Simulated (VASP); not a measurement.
## MgSi4N2: single point with PBE

Crystal: MgSi4N2.

```
Mg Si N
1.0
     2.33374   -4.27414    0.27224
     2.33374    4.27414    0.27224
    -1.11459    0.00000    4.80476
Mg Si N
1 4 2
Direct
  0.50000 0.50000 0.00000
  0.30082 0.69918 0.50000
  0.69918 0.30082 0.50000
  0.80057 0.19943 0.00000
  0.19943 0.80057 0.00000
  0.50000 0.50000 0.50000
  0.00000 0.00000 0.00000
```

The cell was generated, and may not be a known phase.

- Program: VASP 6.6.1
- Task: single point
- Functional: PBE
- Potentials or basis: VASP PAW PBE potentials, release 64 (Mg, Si, N)
- Cutoff: 600 eV
- k mesh: 4 × 4 × 3
- Occupations: gaussian, width 0.2 eV
- Spin: no spin polarisation
- Dipole correction: no
- Further INCAR settings: ALGO = Normal; EDIFF = 1e-06; NBANDS = 23

```yaml
Pressure: -0.2 GPa
Largest_force: 0.005 eV/Å
Band_gap_on_the_k_mesh: zero (bands 14 and 15 overlap by 2.25 eV)
```

Forces on the atoms (eV/Å):
```
Mg   0.000  0.000  0.000
Si   0.000  0.005  0.000
Si   0.000 -0.005  0.000
Si   0.000  0.003  0.000
Si   0.000 -0.003  0.000
N    0.000  0.000  0.000
N    0.000  0.000  0.000
```

Stress tensor (GPa, compression positive):
```
-0.22  0.00  0.02
 0.00 -0.05  0.00
 0.02  0.00 -0.28
```

Levels at points of the mesh, in eV from the Fermi level:
```
           k point  band 11  band 12  band 13  band 14  band 15  band 16  band 17  band 18
(0.00, 0.00, 0.00)    -3.12    -2.36    -1.92    -1.44     0.12     0.49     2.47     2.85
(0.50, 0.00, 0.00)    -2.64    -2.13    -1.81    -1.56     1.48     1.67     2.65     3.56
(0.50, 0.50, 0.00)    -3.58    -2.90    -1.47    -1.42     0.40     1.35     2.14     2.84
```

Run time: 64 s on 1 thread of Intel Xeon 8481C, on a shared host, peak memory 0.25 GiB.

Caveat: the k points lie up to 0.43 Å⁻¹ apart, too coarse for converged energies and pressures of a metal.
